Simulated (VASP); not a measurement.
The system is Sb.

```
Sb
1.0
    -1.67226    1.67226    1.67226
     1.67226   -1.67226    1.67226
     1.67226    1.67226   -1.67226
Sb
1
Direct
  0.00000 0.00000 0.00000
```

This isn't the form of Sb at room conditions, which is rhombohedral.

```yaml
Program: VASP 6.6.1
Task: relaxation of cell and atoms
Functional: PBE
Potentials_or_basis: VASP PAW PBE potentials, release 64 (Sb)
Cutoff: 500 eV
k_mesh: 17 × 17 × 17
Occupations: fermi-dirac, width 0.05 eV
Spin: no spin polarisation
```

At the start: pressure 53.7 GPa; volume 18.71 Å³/atom.

Task: Where does the relaxation end?

Result: Over 5 steps the energy falls by 991.6 meV/atom and the volume is 27.19 Å³/atom (+45.4 %); space group Im-3m (No. 229, to 0.1 Å) before and after.

The path:
```
step  energy change (eV)  largest force (eV/Å)  pressure (GPa)  volume (Å³)
   1              0.0000                0.0000           53.73        18.71
   2             -0.3658                0.0000           -9.60        41.35
   3             -0.9899                0.0000           -1.06        27.70
   4             -0.9913                0.0000           -0.47        27.41
   5             -0.9916                0.0000            0.01        27.19
```

Final structure:
```
CELL_PARAMETERS angstrom
-1.89430 1.89430 1.89430
1.89430 -1.89430 1.89430
1.89430 1.89430 -1.89430
ATOMIC_POSITIONS crystal
Sb 0.00000 0.00000 0.00000
```

Caveat: the volume moved by over 15 % at a fixed basis, so the end points are rough; an odd number of electrons without spin polarisation forces a metal; a magnetic or distorted state may lie lower.

The PBE cell relaxation behind this took 56 s on one MPI rank of Intel Xeon 8481C. Command: `mpirun -np 1 vasp_std > vasp.out`. The host was shared, so the time is rough.
